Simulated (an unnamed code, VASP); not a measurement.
**Zn: VASP beside the unnamed code**

```
Zn
1.0
     2.56039    0.00000    0.00000
    -1.28020    2.21736    0.00000
     0.00000    0.00000    4.79863
Zn
2
Direct
  0.33333 0.66667 0.25000
  0.66667 0.33333 0.75000
```

Alike in both runs: functional LDA; k mesh 18 × 18 × 8; occupations fermi-dirac, width 0.15 eV; no spin polarisation.

The unnamed code relaxed the structure, and its values are those at the end. VASP's run is a single point on that final structure, the one shown.

|  | VASP | unnamed code |
| --- | --- | --- |
| version | VASP 6.6.1 | unnamed code |
| potentials or method | VASP PAW LDA potentials, release 64 (Zn) | scalar-relativistic, plane waves, PAW |
| plane-wave cutoff (eV) | 520 | 420 |
| valence electrons in the cell | 24 | 24 |

VASP gave:

```
gap on the k mesh at the Fermi level (eV) : none
pressure (GPa)                            : 0.7
```

Problem. Estimate the unnamed code's values.

Solution. gap on the k mesh at the Fermi level (eV): none; pressure (GPa): 0.0.

The unnamed code warns that its potentials were made for another functional, while VASP's fit it. LDA's correlation is that of Perdew and Zunger in VASP and of Perdew and Wang (1992) in the unnamed code. A gap of «none» marks a metal or a gap that the smearing closes.

Cost of the runs:

|  | VASP | unnamed code |
| --- | --- | --- |
| wall time | not given | 5.5 s |
| run on | 1 core | 4 threads |
| processor | Intel Xeon 6975P-C (Granite Rapids) | Intel Xeon Platinum 8488C (Sapphire Rapids) |
| launch command | `mpirun -np 1 vasp_std > vasp.out` | `dft run input.yaml --threads 4 --pin off --max-ram 10240MiB --backend cpu --events-out ev --progress --plain --runs-dir out` |

Each run was timed once on a shared host, so it is rough. The unnamed code's time covers its whole relaxation, of 6 steps. The unnamed code was a development build.
